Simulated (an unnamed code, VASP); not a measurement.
**GaN in VASP and in the unnamed code**

Contents of INCAR:

```
PREC = Accurate ; ENCUT = 520
EDIFF = 1E-7 ; ISMEAR = 0
SIGMA = 0.02 ; LREAL = False
LASPH = True ; NELM = 120
ALGO = Normal ; ISIF = 2
LWAVE = False ; LCHARG = False
GGA = PS ; IBRION = 2
NSW = 60 ; EDIFFG = -0.002
GGA_COMPAT = False ; NELMIN = 4
```

KPOINTS

```
regular mesh
0
Gamma
  9 9 6
```

The input POSCAR:

```
GaN
1.0
    3.1509951325      0.0000000000      0.0000000000
   -1.5754975663      2.7288418320      0.0000000000
    0.0000000000      0.0000000000      5.1337486087
Ga N
2 2
Direct
    0.3333333333      0.6666666667      0.0001927287
    0.6666666667      0.3333333333      0.5001927287
    0.3333333333      0.6666666667      0.3768072713
    0.6666666667      0.3333333333      0.8768072713
```

Input for the unnamed code:

```yaml
crystal:
  lattice:
    - [3.1509951325, 0.0, 0.0]
    - [-1.5754975663, 2.728841832, 0.0]
    - [0.0, 0.0, 5.1337486087]
  atoms:
    - { symbol: Ga, position: [0.3333333333, 0.6666666667, 0.0001927287] }
    - { symbol: Ga, position: [0.6666666667, 0.3333333333, 0.5001927287] }
    - { symbol: "N", position: [0.3333333333, 0.6666666667, 0.3768072713] }
    - { symbol: "N", position: [0.6666666667, 0.3333333333, 0.8768072713] }
basis:
  ecutwfc: 420
kpoints:
  mp_grid: { grid: [9, 9, 6] }
hamiltonian:
  xc: pbesol
  pseudopotentials: { kind: paw, paw: { folder: soft_1 } }
scf:
  occupations: { method: gaussian, width: 0.02 }
output:
  forces: true
  stress: true
  eigenvalues: true
relax:
  adjacent_minimum: "off"
  f_tol: 0.002
  max_steps: 40
```

Change from the starting cell: strained cell.

Alike in both runs: task relaxation of the atoms; functional PBEsol; k mesh 9 × 9 × 6; occupations gaussian, width 0.02 eV; no spin polarisation.

|  | VASP | unnamed code |
| --- | --- | --- |
| version | VASP 6.6.1 | unnamed code |
| potentials or method | VASP PAW PBE potentials, release 64 (Ga_d, N) | scalar-relativistic, plane waves, PAW |
| plane-wave cutoff (eV) | 520 | 420 |
| valence electrons in the cell | 36 | 36 |

|  | VASP | unnamed code | unnamed code less VASP |
| --- | --- | --- | --- |
| gap on the k mesh at the Fermi level, each at its own relaxed structure (eV) | 2.09 | 2.08 | -0.017 |

VASP's potentials were made for PBE, not for PBEsol, and the unnamed code warns of the same on its side. The unnamed code's warnings: stress scf threshold loose.

How long it took:

|  | VASP | unnamed code |
| --- | --- | --- |
| wall time | not given | 0.88 s |
| run on | 1 core | 8 threads |
| processor | virtual AMD Turin | AMD EPYC 9R45 (Zen 5) |
| launch command | `mpirun -np 1 vasp_std > vasp.out` | `dft run input.yaml --threads 8 --pin off --max-ram 22528MiB --backend cpu --events-out ev --progress --plain --runs-dir out` |

Each run was timed once on a host shared with other jobs, which can slow it. The unnamed code's time covers its whole relaxation, of 3 steps. The unnamed code was a development build.
